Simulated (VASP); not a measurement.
A run of VASP 6.6.1 is set up as follows.

Contents of INCAR:

```
PREC     = Accurate       # precision mode
ENCUT    = 500            # plane-wave cutoff, eV
EDIFF    = 1E-6           # SCF threshold, eV
ISMEAR   = 0              # smearing method
SIGMA    = 0.02           # smearing width, eV
LREAL    = F              # projectors in reciprocal space
LASPH    = T              # aspherical terms in the spheres
NELM     = 120            # most SCF steps
ALGO     = Normal         # electronic algorithm
ISIF     = 2              # what is computed and relaxed
LWAVE    = F              # write WAVECAR
LCHARG   = F              # write CHGCAR
NBANDS   = 26             # bands
GGA_COMPAT= F
```

Contents of KPOINTS:

```
regular mesh
0
Gamma
  5 5 3
```

File POSCAR:

```
CdSe
1.0
    4.3286666667      0.0000000000      0.0000000000
   -2.1643333333      3.7487353016      0.0000000000
    0.0000000000      0.0000000000      6.9273277488
Cd Se
2 2
Direct
    0.3333333333      0.6666666667      0.0000000000
    0.6666666667      0.3333333333      0.5000000000
    0.3333333333      0.6666666667      0.3850000000
    0.6666666667      0.3333333333      0.8850000000
```

Potentials or basis: VASP PAW LDA potentials, release 64 (Cd, Se).

Run with:

```bash
$ cat potpaw_LDA.64/Cd/POTCAR potpaw_LDA.64/Se/POTCAR > POTCAR
$ mpirun -np 1 vasp_std > vasp.out
```

(1) What does it give for the largest force?

(2) Estimate the pressure.

(3) What does it give for the band gap on the k mesh?

Answers

(1) 0.157 eV/Å.

(2) -1.5 GPa.

(3) 0.42 eV.

Caveat: semilocal functionals underestimate gaps, and a narrow one can read as zero.

The LDA single point behind this (4 atoms in its input) took 37 s on one MPI rank of Intel Xeon 8481C. The host was shared, so the time is rough.
